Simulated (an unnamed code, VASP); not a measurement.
# Si in VASP and in the unnamed code

```xyz
8
Lattice="4.7155 2.7225 1.8887 -4.7155 2.7225 1.8887 0.0000 -5.4450 1.8887" Properties=species:S:1:pos:R:3 pbc="T T T"
Si   -3.2913   -0.8301    2.3569
Si    3.2913    0.8301    3.3093
Si    0.0000    0.0000    4.0367
Si   -0.9268   -3.2654    3.3093
Si   -2.3645    2.4353    3.3093
Si    0.9268    3.2654    2.3569
Si    0.0000    0.0000    1.6295
Si    2.3645   -2.4353    2.3569
```

Alike in both runs: task single point; functional r2SCAN; k mesh 6 × 6 × 6; occupations gaussian, width 0.15 eV; no spin polarisation.

|  | VASP | unnamed code |
| --- | --- | --- |
| version | VASP 6.6.1 | unnamed code |
| potentials or method | VASP PAW PBE potentials, release 64 (Si) | scalar-relativistic, plane waves, PAW |
| plane-wave cutoff (eV) | 520 | 500 |
| valence electrons in the cell | 32 | 32 |

The unnamed code gave:

* gap on the k mesh at the Fermi level (eV): none
* pressure (GPa): 0.0
* rms of the force components (eV/Å): 0.005

Task: Estimate VASP's values.

Result: gap on the k mesh at the Fermi level (eV): none; pressure (GPa): -0.2; rms of the force components (eV/Å): 0.003.

VASP's potentials were made for PBE, not for r2SCAN. Atom by atom the forces differ by 0.005 eV/Å (rms over components). A gap of «none» marks a metal or a gap that the smearing closes. With one functional, cell and mesh, what is left measures potentials, basis and numerics.

Run times:

- unnamed code: 13 s of wall time on 2 threads of an Arm Neoverse V1, started by `dft run input.yaml --threads 2 --pin off --max-ram 5120MiB --backend cpu --events-out ev --progress --plain --runs-dir out`.

Each run was timed once on a host shared with other jobs, which can slow it. A time includes anything else that the run computed. The unnamed code was a development build. These times show the scale of the cost.
